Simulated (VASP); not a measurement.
A run of VASP 6.6.1 is set up as follows.

INCAR

```
ALGO = Normal
EDIFF = 1E-6
ENCUT = 520
GGA = PE
ISIF = 2
ISMEAR = 0
IVDW = 12
LASPH = True
LCHARG = False
LREAL = False
LWAVE = False
NBANDS = 38
NELM = 100
PREC = Accurate
SIGMA = 0.02
```

The input KPOINTS:

```
k-points
0
Gamma
  6 4 4
```

Contents of POSCAR:

```
F
1.0
    3.4885094391      0.0273446328     -0.0368614311
   -0.2112006973      6.2404967443     -0.0385482185
   -0.2387173285     -0.2187235908      6.4479718008
F
8
Direct
    0.4003229223      0.1653625260      0.3558523468
    0.9451153388      0.7620850384      0.2665638740
    0.9009908893      0.2548455585      0.9325178176
    0.4279202802      0.6387600427      0.7008360656
    0.5720797198      0.3612399573      0.2991639344
    0.0990091107      0.7451544415      0.0674821824
    0.0548846612      0.2379149616      0.7334361260
    0.5996770777      0.8346374740      0.6441476532
```

Potentials or basis: VASP PAW PBE potentials, release 64 (F).

Command:

```console
$ cat potpaw_PBE.64/F/POTCAR > POTCAR
$ mpirun -np 1 vasp_std > vasp.out
```

What does it give for the largest force?

0.366 eV/Å.

Estimate the pressure.

0.4 GPa.

Stress tensor (GPa, compression positive):
```
 0.03  0.38 -0.54
 0.38  0.46 -0.24
-0.54 -0.24  0.68
```

The PBE+D3(BJ) single point behind this (8 atoms in its input) took 98 s of wall time on one MPI rank of Intel Xeon 6975P-C (Granite Rapids). The host was shared with other jobs.
